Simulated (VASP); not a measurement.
# Bi (Im-3m) in VASP: settings compared

Bi is run at these levels: PBEsol+D3(BJ), PBEsol; tasks: single point, relaxation of cell and atoms.

All numbers are computed with VASP 6.6.1; they aren't measurements. Logs are shortened: lines on timing, memory, paths and dates and some standing lists are left out, and cuts for length are marked.

### Step 1. The cell of the first run

Symmetry: Im-3m, No. 229, cubic system. The conventional cell has a = 3.845 Å, b = 3.845 Å, c = 3.845 Å, α = 90.00°, β = 90.00°, γ = 90.00°. Within 4.4 Å of Bi (site symmetry m-3m) lie 14 Bi at 3.33 to 3.84 Å.

This isn't the form of Bi at room conditions, which is rhombohedral.

### Step 2. Single point, PBEsol+D3(BJ)

Contents of INCAR:

```
SYSTEM = Bi
PREC = Accurate
ENCUT = 500
EDIFF = 1E-6
ISMEAR = 1
SIGMA = 0.1
LREAL = .FALSE.
LASPH = .TRUE.
NELM = 120
ALGO = Normal
ISIF = 2
LWAVE = .FALSE.
LCHARG = .FALSE.
GGA = PS
IVDW = 12
NBANDS = 14
GGA_COMPAT = .FALSE.
```

Contents of KPOINTS:

```
Automatic mesh
0
G
  14 14 14
  0 0 0
```

Contents of POSCAR:

```
Bi
1.0
   -1.9224256033      1.9224256033      1.9224256033
    1.9224256033     -1.9224256033      1.9224256033
    1.9224256033      1.9224256033     -1.9224256033
Bi
1
Direct
    0.0000000000      0.0000000000      0.0000000000
```

Potentials or basis: VASP PAW PBE potentials, release 64 (Bi_d).

Started as:

```sh
$ cat potpaw_PBE.64/Bi_d/POTCAR > POTCAR
$ mpirun -np 1 vasp_std > vasp.out
```

OUTCAR:

```text
SYSTEM = Bi
   PREC = Accurate
   ENCUT = 500
   EDIFF = 1E-6
   ISMEAR = 1
   LREAL = .FALSE.
   LASPH = .TRUE.
   NELM = 120
   ISIF = 2
   GGA = PS
   IVDW = 12
 IVDW          = 12

 ion  position               nearest neighbor table
   1  0.000  0.000  0.000-

  LATTYP: Found a body centered cubic cell.
 ALAT       =     3.8448512066

  Lattice vectors:

 A1 = (  -1.9224256033,   1.9224256033,   1.9224256033)
 A2 = (   1.9224256033,  -1.9224256033,   1.9224256033)
 A3 = (   1.9224256033,   1.9224256033,  -1.9224256033)

Analysis of symmetry for initial positions (statically):
=====================================================================
 Subroutine PRICEL returns:
 Original cell was already a primitive cell.

 Routine SETGRP: Setting up the symmetry group for a
 body centered cubic supercell.

 Subroutine GETGRP returns: Found 48 space group operations
 (whereof 48 operations were pure point group operations)
 out of a pool of 48 trial point group operations.

The static configuration has the point symmetry O_h .

Analysis of symmetry for dynamics (positions and initial velocities):
=====================================================================
 Subroutine PRICEL returns:
 Original cell was already a primitive cell.

 Routine SETGRP: Setting up the symmetry group for a
 body centered cubic supercell.

 Subroutine GETGRP returns: Found 48 space group operations
 (whereof 48 operations were pure point group operations)
 out of a pool of 48 trial point group operations.

The dynamic configuration has the point symmetry O_h .

 Subroutine INISYM returns: Found 48 space group operations
 (whereof 48 operations are pure point group operations),
 and found     1 'primitive' translations

----------------------------------------------------------------------------------------

                                     Primitive cell

  volume of cell :      28.4190

  direct lattice vectors                    reciprocal lattice vectors
    -1.922425603  1.922425603  1.922425603     0.000000000  0.260088088  0.260088088
     1.922425603 -1.922425603  1.922425603     0.260088088  0.000000000  0.260088088
     1.922425603  1.922425603 -1.922425603     0.260088088  0.260088088  0.000000000

  length of vectors
     3.329738819  3.329738819  3.329738819     0.367820102  0.367820102  0.367820102

  position of ions in fractional coordinates (direct lattice)
     0.000000000  0.000000000  0.000000000

  ion indices of the primitive-cell ions
   primitive index   ion index
                 1           1

----------------------------------------------------------------------------------------

 KPOINTS: Automatic mesh

Automatic generation of k-mesh.
[... 81 lines left out ...]
   ISMEAR =     1;   SIGMA  =   0.10  broadening in eV -4-tet -1-fermi 0-gaus
   EFERMI_NEDOS =   21; number of points for ismear=-14 and -15
   IALGO  =     38    algorithm
   IMIX   =      4    mixing-type and parameters
     AMIX     =   0.40;   BMIX     =  1.00
     AMIX_MAG =   1.60;   BMIX_MAG =  1.00
  volume/ion in A,a.u.               =      28.42       191.78
  Fermi-wavevector in a.u.,A,eV,Ry     =   1.323028  2.500160 23.815681  1.750403
  Thomas-Fermi vector in A             =   2.452666
   LORBIT       =      0    0 simple, 1 ext, 2 COOP (PROOUT), +10 PAW based schemes
   GGA     = PS    functional components
   LHFCALC =     F    Hartree Fock is set to
   AEXX    =    0.0000 exact exchange contribution
   IVDW    =    12    specifies the selected vdW correction
   LEPSILON=     F    determine dielectric tensor
   LRPA    =     F    only Hartree local field effects (RPA)
 non-spin polarized calculation
 Methfessel and Paxton  Order N= 1 SIGMA  =   0.10
  energy-cutoff  :      500.00
  volume of cell :       28.42
 maximum number of plane-waves:       736
   NGX = 13   NGY = 13   NGZ = 13

 number of electron      15.0000011 magnetization

 Free energy of the ion-electron system (eV)
  ---------------------------------------------------
  ext. energy  EPLUGINS =         0.00000000
  ---------------------------------------------------
  free energy    TOTEN  =        -4.19811695 eV

  energy without entropy =       -4.19787646  energy(sigma->0) =       -4.19803679

 E-fermi :   8.8670     XC(G=0): -10.8810

 val. band max:        8.8471467580   @ k =  -0.3571   0.3571   0.2857
 cond. band min:       8.8895047054   @ k =  -0.4286   0.4286   0.2857
 fundamental gap:      0.0423579474
 Fermi energy:         8.8670429379

 k-point     1 :       0.0000    0.0000    0.0000
  band No.  band energies     occupation
      1     -14.1154      2.00000
      2     -14.1154      2.00000
      3     -14.1154      2.00000
      4     -13.9404      2.00000
      5     -13.9404      2.00000
      6      -5.2795      2.00000
      7      14.7267      0.00000
      8      14.7267      0.00000
      9      14.7267      0.00000
     10      19.2652      0.00000
     11      19.4111      0.00000
     12      19.4111      0.00000
     13      19.4111      0.00000
     14      21.2242      0.00000
[... 377 lines left out ...]
      1     -14.1294      2.00000
      2     -14.0150      2.00000
      3     -13.9868      2.00000
      4     -13.9340      2.00000
      5     -13.9023      2.00000
      6      -1.1356      2.00000
      7       4.7475      2.00000
      8       5.9184      2.00000
      9      11.4542      0.00000
     10      18.0572      0.00000
     11      19.7531      0.00000
     12      20.3701      0.00000
     13      24.0254      0.00000
     14      26.1431      0.00000

 [... further k-points ...]

------------------------ aborting loop because EDIFF is reached ----------------------------------------

 Edisp (eV)   -0.57574

 E8    (eV) :    -0.4121

  FORCE on cell =-STRESS in cart. coord.  units (eV):
  Direction    XX          YY          ZZ          XY          YZ          ZX
  --------------------------------------------------------------------------------------
  -------------------------------------------------------------------------------------
  Total      -0.00579    -0.00579    -0.00579     0.00000     0.00000    -0.00000
  in kB      -0.32627    -0.32627    -0.32627     0.00000     0.00000    -0.00000
  external pressure =       -0.33 kB  Pullay stress =        0.00 kB

 VOLUME and BASIS-vectors are now :
 -----------------------------------------------------------------------------
  energy-cutoff  :      500.00
  volume of cell :       28.42
      direct lattice vectors                 reciprocal lattice vectors
    -1.922425603  1.922425603  1.922425603     0.000000000  0.260088088  0.260088088
     1.922425603 -1.922425603  1.922425603     0.260088088  0.000000000  0.260088088
     1.922425603  1.922425603 -1.922425603     0.260088088  0.260088088  0.000000000

 POSITION                                       TOTAL-FORCE (eV/Angst)
 -----------------------------------------------------------------------------------
      0.00000      0.00000      0.00000        -0.000000      0.000000      0.000000
 -----------------------------------------------------------------------------------
    total drift:                                0.000000      0.000000      0.000000

  FREE ENERGIE OF THE ION-ELECTRON SYSTEM (eV)
  ---------------------------------------------------
  free  energy   TOTEN  =        -4.7738615001 eV

  energy  without entropy=       -4.7736210089  energy(sigma->0) =       -4.77378134
```

OSZICAR:

```text
N       E                     dE             d eps       ncg     rms          rms(c)
DAV:   1     0.111891606951E+03    0.11189E+03   -0.75474E+03  2930   0.124E+03
DAV:   2     0.213458168566E+01   -0.10976E+03   -0.10601E+03  3164   0.336E+02
DAV:   3    -0.406271833874E+01   -0.61973E+01   -0.61762E+01  3604   0.773E+01
DAV:   4    -0.420180010887E+01   -0.13908E+00   -0.13904E+00  3678   0.124E+01
DAV:   5    -0.420803293866E+01   -0.62328E-02   -0.62325E-02  4070   0.239E+00    0.510E-01
DAV:   6    -0.420040884467E+01    0.76241E-02   -0.94426E-03  3958   0.145E+00    0.279E-01
DAV:   7    -0.419819305722E+01    0.22158E-02   -0.51764E-03  3824   0.105E+00    0.808E-02
DAV:   8    -0.419811877699E+01    0.74280E-04   -0.44330E-04  3816   0.312E-01    0.751E-03
DAV:   9    -0.419811749856E+01    0.12784E-05   -0.97061E-06  4200   0.407E-02    0.365E-03
DAV:  10    -0.419811694930E+01    0.54926E-06   -0.51065E-07  2644   0.667E-03
   1 F= -.47738615E+01 E0= -.47737813E+01  d E =-.240491E-03
```

stdout:

```text
POSCAR found type information on POSCAR Bi
 POSCAR found :  1 types and       1 ions
 scaLAPACK will be used
 -----------------------------------------------------------------------------
|                                                                             |
|                                                                             |
|     You enforced a specific xc type in the INCAR file but a different       |
|     I HOPE YOU KNOW WHAT YOU ARE DOING!                                     |
|                                                                             |
 -----------------------------------------------------------------------------

 LDA part: xc-table for (Slater+PW92), standard interpolation
 POSCAR, INCAR and KPOINTS ok, starting setup
 FFT: planning ... GRIDC
 FFT: planning ... GRID_SOFT
 FFT: planning ... GRID
 WAVECAR not read
 entering main loop
```

Run time: 17 s. Hardware: 1 thread of Intel Xeon (Emerald Rapids), shared host; peak memory 0.17 GiB.

What came out:

| Property | Result |
| --- | --- |
| Free energy | -4.7739 eV |
| Pressure | 0.0 GPa |
| Band gap on the k mesh | zero (an odd number of electrons rules out a gap without spin polarisation) |
| Dispersion energy per atom | -0.576 eV |

Caveat: the PAW data sets were made with another functional, which shifts forces and pressure a little; spin-orbit coupling is left out, which moves the levels of the heavy elements.

### Step 3. Relaxation of cell and atoms, PBEsol

This run uses another cell than the first one, of 31.12 Å³/atom.

Contents of INCAR:

```
SYSTEM = Bi
PREC     = Accurate       ! precision mode
ENCUT    = 500            ! plane-wave cutoff, eV
EDIFF    = 1E-7           ! SCF threshold, eV
ISMEAR   = 1              ! smearing method
SIGMA    = 0.1            ! smearing width, eV
LREAL    = .False.        ! projectors in reciprocal space
LASPH    = .True.         ! aspherical terms in the spheres
NELM     = 120            ! most SCF steps
ALGO     = Normal         ! electronic algorithm
ISIF     = 3              ! what is computed and relaxed
LWAVE    = .False.        ! write WAVECAR
LCHARG   = .False.        ! write CHGCAR
GGA      = PS             ! functional
IBRION   = 2              ! ionic algorithm
NSW      = 60             ! ionic steps
EDIFFG   = -0.03          ! ionic threshold
GGA_COMPAT= .False.      
NELMIN   = 4
```

Contents of KPOINTS:

```
Automatic mesh
0
Gamma
  14 14 14
  0 0 0
```

Contents of POSCAR:

```
Bi
1.0
   -1.9814310000      1.9814310000      1.9814310000
    1.9814310000     -1.9814310000      1.9814310000
    1.9814310000      1.9814310000     -1.9814310000
Bi
1
Direct
    0.0000000000      0.0000000000      0.0000000000
```

Potentials or basis: VASP PAW PBE potentials, release 64 (Bi_d).

Started as:

```sh
$ cat potpaw_PBE.64/Bi_d/POTCAR > POTCAR
$ mpirun -np 1 vasp_std > vasp.out
```

OUTCAR:

```text
SYSTEM = Bi
   PREC = Accurate
   ENCUT = 500
   EDIFF = 1E-7
   ISMEAR = 1
   LREAL = .False.
   LASPH = .True.
   NELM = 120
   ISIF = 3
   GGA = PS
   IBRION = 2
   NSW = 60
   EDIFFG = -0.03
   NELMIN = 4

 ion  position               nearest neighbor table
   1  0.000  0.000  0.000-

  LATTYP: Found a body centered cubic cell.
 ALAT       =     3.9628620000

  Lattice vectors:

 A1 = (  -1.9814310000,   1.9814310000,   1.9814310000)
 A2 = (   1.9814310000,  -1.9814310000,   1.9814310000)
 A3 = (   1.9814310000,   1.9814310000,  -1.9814310000)

Analysis of symmetry for initial positions (statically):
=====================================================================
[... 258 lines left out ...]

 k-point     1 :       0.0000    0.0000    0.0000
  band No.  band energies     occupation
      1     -14.7339      2.00000
      2     -14.7339      2.00000
      3     -14.7339      2.00000
      4     -14.5851      2.00000
      5     -14.5851      2.00000
      6      -5.5653      2.00000
      7      13.6652      0.00000
      8      13.6652      0.00000
      9      13.6652      0.00000
     10      17.8846      0.00000
     11      18.7396      0.00000
[... 309 lines left out ...]
 k-point    24 :       0.3571    0.2857    0.0000
  band No.  band energies     occupation
      1     -14.7437      2.00000
      2     -14.6468      2.00000
      3     -14.6239      2.00000
      4     -14.5792      2.00000
      5     -14.5519      2.00000
      6      -1.7843      2.00000
      7       4.3175      2.00000
      8       5.4270      2.00000
      9      10.6869      0.00000
     10      17.0343      0.00000
     11      18.8723      0.00000

 [... further k-points ...]

------------------------ aborting loop because EDIFF is reached ----------------------------------------

  FORCE on cell =-STRESS in cart. coord.  units (eV):
  Direction    XX          YY          ZZ          XY          YZ          ZX
  --------------------------------------------------------------------------------------
  -------------------------------------------------------------------------------------
  Total       -0.0011489     -0.0011489     -0.0011489      0.0000000      0.0000000      0.0000000
  in kB       -0.0615793     -0.0615793     -0.0615793      0.0000000      0.0000000      0.0000000
  external PRESSURE =      -0.0615793 kB  Pullay stress =       0.0000000 kB
[... 16 lines left out ...]
  FREE ENERGIE OF THE ION-ELECTRON SYSTEM (eV)
  ---------------------------------------------------
  free  energy   TOTEN  =        -4.2142185678 eV

  energy  without entropy=       -4.2136279549  energy(sigma->0) =       -4.21402170

 reached required accuracy - stopping structural energy minimisation
```

OSZICAR:

```text
N       E                     dE             d eps       ncg     rms          rms(c)
DAV:   1     0.103493402796E+03    0.10349E+03   -0.79186E+03  2308   0.151E+03
DAV:   2     0.110171613119E+01   -0.10239E+03   -0.10029E+03  2333   0.352E+02
DAV:   3    -0.408025231374E+01   -0.51820E+01   -0.51128E+01  2629   0.876E+01
[... 26 lines left out ...]
DAV:   5    -0.421423548760E+01   -0.88939E-04   -0.64387E-04  2444   0.255E-01    0.172E-02
DAV:   6    -0.421421636365E+01    0.19124E-04   -0.72951E-05  2516   0.114E-01    0.416E-03
DAV:   7    -0.421421865213E+01   -0.22885E-05   -0.42349E-06  2486   0.141E-02    0.103E-03
DAV:   8    -0.421421854191E+01    0.11022E-06   -0.81242E-08  1776   0.331E-03    0.364E-04
DAV:   9    -0.421421856777E+01   -0.25854E-07   -0.17754E-08  1273   0.195E-03
   3 F= -.42142186E+01 E0= -.42140217E+01  d E =-.859763E-02
```

CONTCAR:

```text
Bi
   1.00000000000000
    -1.9551068470058204    1.9551068470058204    1.9551068470058204
     1.9551068470058204   -1.9551068470058204    1.9551068470058204
     1.9551068470058204    1.9551068470058204   -1.9551068470058204
  Bi
     1
Direct
     0.0000000000000000    0.0000000000000000    0.0000000000000000

  0.00000000E+00  0.00000000E+00  0.00000000E+00
```

Wall time 67 s (1 thread of Intel Xeon 8481C, shared host); peak memory 0.19 GiB.

What came out:

| Item | Value |
| --- | --- |
| Free energy | -4.2142 eV |
| Relaxed volume | 29.89 Å³/atom |
| Relaxed cell | a = 3.386 Å, b = 3.386 Å, c = 3.386 Å, α = 109.47°, β = 109.47°, γ = 109.47° |
| Space group after relaxing (to 0.1 Å) | Im-3m (No. 229) |
| Energy gained by relaxing | 8.6 meV/atom |
| Ionic steps | 3 |
| Pressure after relaxing | 0.0 GPa |
| Band gap on the k mesh | zero (an odd number of electrons rules out a gap without spin polarisation) |

The path:
```
step  energy change (eV)  largest force (eV/Å)  pressure (GPa)  volume (Å³)
   1              0.0000                0.0000           -2.18        31.12
   2             -0.0060                0.0000            1.34        29.25
   3             -0.0086                0.0000           -0.01        29.89
```

Final structure:
```
Bi
1.0
    -1.95511    1.95511    1.95511
     1.95511   -1.95511    1.95511
     1.95511    1.95511   -1.95511
Bi
1
Cartesian
  0.0000 0.0000 0.0000
```

Caveat: the PAW data sets were made with another functional, which shifts forces and pressure a little; spin-orbit coupling is left out, which moves the levels of the heavy elements.

### Step 4. Relaxation of cell and atoms, PBEsol+D3(BJ)

This run uses another cell than the first one, of 31.12 Å³/atom.

Contents of INCAR:

```
SYSTEM = Bi
  PREC = Accurate
  ENCUT = 500
  EDIFF = 1E-7
  ISMEAR = 1
  SIGMA = 0.1
  LREAL = .False.
  LASPH = .True.
  NELM = 120
  ALGO = Normal
  ISIF = 3
  LWAVE = .False.
  LCHARG = .False.
  GGA = PS
  IVDW = 12
  IBRION = 2
  NSW = 60
  EDIFFG = -0.03
  GGA_COMPAT = .False.
  NELMIN = 4
```

KPOINTS is that of step 3.

POSCAR is that of step 3.

Started as:

```sh
$ cat potpaw_PBE.64/Bi_d/POTCAR > POTCAR
$ mpirun -np 1 vasp_std > vasp.out
```

Run time: 87 s. Hardware: 1 thread of Intel Xeon 8481C, shared host; peak memory 0.19 GiB.

It converged, with:

| Item | Value |
| --- | --- |
| Free energy | -4.7754 eV |
| Relaxed volume | 28.42 Å³/atom |
| Relaxed cell | a = 3.330 Å, b = 3.330 Å, c = 3.330 Å, α = 109.47°, β = 109.47°, γ = 109.47° |
| Space group after relaxing (to 0.1 Å) | Im-3m (No. 229) |
| Energy gained by relaxing | 46.5 meV/atom |
| Ionic steps | 3 |
| Pressure after relaxing | -0.1 GPa |
| Band gap on the k mesh | zero (an odd number of electrons rules out a gap without spin polarisation) |
| Dispersion energy per atom | -0.576 eV |

The path:
```csv
step,energy change (eV),largest force (eV/Å),pressure (GPa),volume (Å³)
1,0.0000,0.0000,-5.03,31.12
2,-0.0281,0.0000,4.23,26.92
3,-0.0465,0.0000,-0.06,28.42
```

Final structure:
```
CELL_PARAMETERS angstrom
-1.92235 1.92235 1.92235
1.92235 -1.92235 1.92235
1.92235 1.92235 -1.92235
ATOMIC_POSITIONS crystal
Bi 0.00000 0.00000 0.00000
```

Levels at points of the mesh, in eV from the Fermi level:
```csv
k point,band 4,band 5,band 6,band 7,band 8,band 9,band 10,band 11
"(0.00, 0.00, 0.00)",-22.81,-22.81,-14.15,5.86,5.86,5.86,10.40,10.54
"(0.50, 0.00, 0.00)",-22.82,-22.70,-10.55,-5.58,1.81,3.75,6.36,7.87
"(0.50, 0.50, 0.50)",-22.72,-22.72,-8.01,-1.96,-1.96,-1.96,3.49,3.49
```

Caveat: the PAW data sets were made with another functional, which shifts forces and pressure a little; spin-orbit coupling is left out, which moves the levels of the heavy elements.

### Step 5. Overview

```csv
task,level,cell,gap on the mesh (eV),pressure (GPa),relaxed volume (Å³/atom)
single point,PBEsol+D3(BJ),"a = 3.330 Å, angles 109.5°, 1 atom",none,0.0,-
relaxation of cell and atoms,PBEsol,"relaxed from a = 3.432 Å, angles 109.5°, 1 atom",none,0.0,29.89
relaxation of cell and atoms,PBEsol+D3(BJ),"relaxed from a = 3.432 Å, angles 109.5°, 1 atom",none,-0.1,28.42
```

Alike in all rows: potentials or basis VASP PAW PBE potentials, release 64 (Bi_d); no spin polarisation; k mesh 14 × 14 × 14; cutoff (eV) 500; smearing methfessel-paxton 0.1 eV.

Caveats: the PAW data sets were made with another functional, which shifts forces and pressure a little; spin-orbit coupling is left out, which moves the levels of the heavy elements.

Total energies depend on the potentials used, so only differences within one code and one set of settings carry meaning.

The gap in the log of VASP goes by the Fermi energy; the results here count the filled bands.